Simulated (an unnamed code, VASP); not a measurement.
**Be2CN in VASP and in the unnamed code**

The input INCAR:

```
  PREC = Accurate
  ENCUT = 520
  EDIFF = 1E-6
  ISMEAR = 0
  SIGMA = 0.1
  LREAL = False
  LASPH = True
  NELM = 100
  ALGO = Normal
  ISIF = 2
  LWAVE = False
  LCHARG = False
  GGA = PE
  NBANDS = 14
```

Contents of KPOINTS:

```
Automatic mesh
0
Gamma
  6 6 4
```

The input POSCAR:

```
Be2CN
1.0
    2.8042218200      0.0000000000      0.0000000000
   -1.4021109100      2.4285273300      0.0000000000
    0.0000000000      0.0000000000      4.6449013800
Be C N
2 1 1
Direct
    0.0000000000      0.0000000000      0.0000000000
    0.3333333300      0.6666666700      0.5166264300
    0.0000000000      0.0000000000      0.3758960300
    0.3333333300      0.6666666700      0.8820809100
```

Input for the unnamed code:

```yaml
crystal:
  lattice:
    - [2.80422182, 0.0, 0.0]
    - [-1.40211091, 2.42852733, 0.0]
    - [0.0, 0.0, 4.64490138]
  atoms:
    - { symbol: Be, position: [0.0, 0.0, 0.0] }
    - { symbol: Be, position: [0.33333333, 0.66666667, 0.51662643] }
    - { symbol: C, position: [0.0, 0.0, 0.37589603] }
    - { symbol: "N", position: [0.33333333, 0.66666667, 0.88208091] }
basis:
  ecutwfc: 420
kpoints:
  mp_grid: { grid: [6, 6, 4] }
hamiltonian:
  xc: pbe
scf:
  occupations: { method: gaussian, width: 0.1 }
  lower_state_search: "off"
output:
  forces: true
  stress: true
  eigenvalues: true
```

Alike in both runs: task single point; functional PBE; k mesh 6 × 6 × 4; occupations gaussian, width 0.1 eV; no spin polarisation.

|  | VASP | unnamed code |
| --- | --- | --- |
| version | VASP 6.6.1 | unnamed code |
| potentials or method | VASP PAW PBE potentials, release 64 (Be, C, N), cutoff 520 eV | scalar-relativistic, plane waves, PAW |
| valence electrons in the cell | 13 | 13 |

The unnamed code gave:

```
gap on the k mesh at the Fermi level (eV)                     : none
pressure (GPa)                                                : 9.8
traceless stress, the component that is largest in VASP (GPa) : -0.42
rms of the force components (eV/Å)                            : 0.810
```

Problem. What did VASP give for the same quantities?

Solution. gap on the k mesh at the Fermi level (eV): none; pressure (GPa): 10.0; traceless stress, the component that is largest in VASP (GPa): -0.43; rms of the force components (eV/Å): 0.808.

Atom by atom the forces differ by 0.001 eV/Å (rms over components). A gap of «none» marks a metal or a gap that the smearing closes. The functional is the same, so the differences come from potentials, cutoffs and numerics.

The k mesh is coarse, so the values compare programs but aren't converged.

How long it took:

- unnamed code: 0.61 s of wall time on 1 thread of an Intel Xeon 6975P-C (Granite Rapids), started by `dft run input.yaml --threads 1 --pin off --max-ram 2048MiB --backend cpu --events-out ev --progress --plain --runs-dir out`.

Each time is that of a single run on a shared host, so it is rough. A time includes anything else that the run computed. The unnamed code was a development build. These times show the scale of the cost.
